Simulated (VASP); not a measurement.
I:

```
CELL_PARAMETERS angstrom
3.30000 0.00000 0.00000
0.00000 3.30000 0.00000
0.00000 0.00000 3.30000
ATOMIC_POSITIONS crystal
I 0.00000 0.00000 0.00000
```

- Program: VASP 6.6.1
- Task: relaxation of cell and atoms
- Functional: PBEsol
- Potentials or basis: VASP PAW PBE potentials, release 64 (I)
- Cutoff: 500 eV
- k mesh: 7 × 7 × 7
- Occupations: fermi-dirac, width 0.02 eV
- Spin: no spin polarisation

At the start: pressure 2.4 GPa; volume 35.94 Å³/atom.

Problem. Where does the relaxation end?

Solution. Over 3 steps the energy falls by 17.3 meV/atom and the volume is 38.40 Å³/atom (+6.8 %); space group Pm-3m (No. 221, to 0.1 Å) before and after.

Step by step:
| step | energy change (eV) | largest force (eV/Å) | pressure (GPa) | volume (Å³) |
| --- | --- | --- | --- | --- |
| 1 | 0.0000 | 0.0000 | 2.41 | 35.94 |
| 2 | -0.0169 | 0.0000 | -0.32 | 38.82 |
| 3 | -0.0173 | 0.0000 | 0.01 | 38.40 |

Final structure:
```
I
1.0
     3.37364    0.00000    0.00000
     0.00000    3.37364    0.00000
     0.00000    0.00000    3.37364
I
1
Direct
  0.00000 0.00000 0.00000
```

Caveat: the PAW data sets were made with another functional, which shifts forces and pressure a little; an odd number of electrons without spin polarisation forces a metal; a magnetic or distorted state may lie lower.

The PBEsol cell relaxation behind this needed 19 s on one MPI rank of Intel Xeon 8481C. Command: `mpirun -np 1 vasp_std > vasp.out`. The host was shared with other jobs.
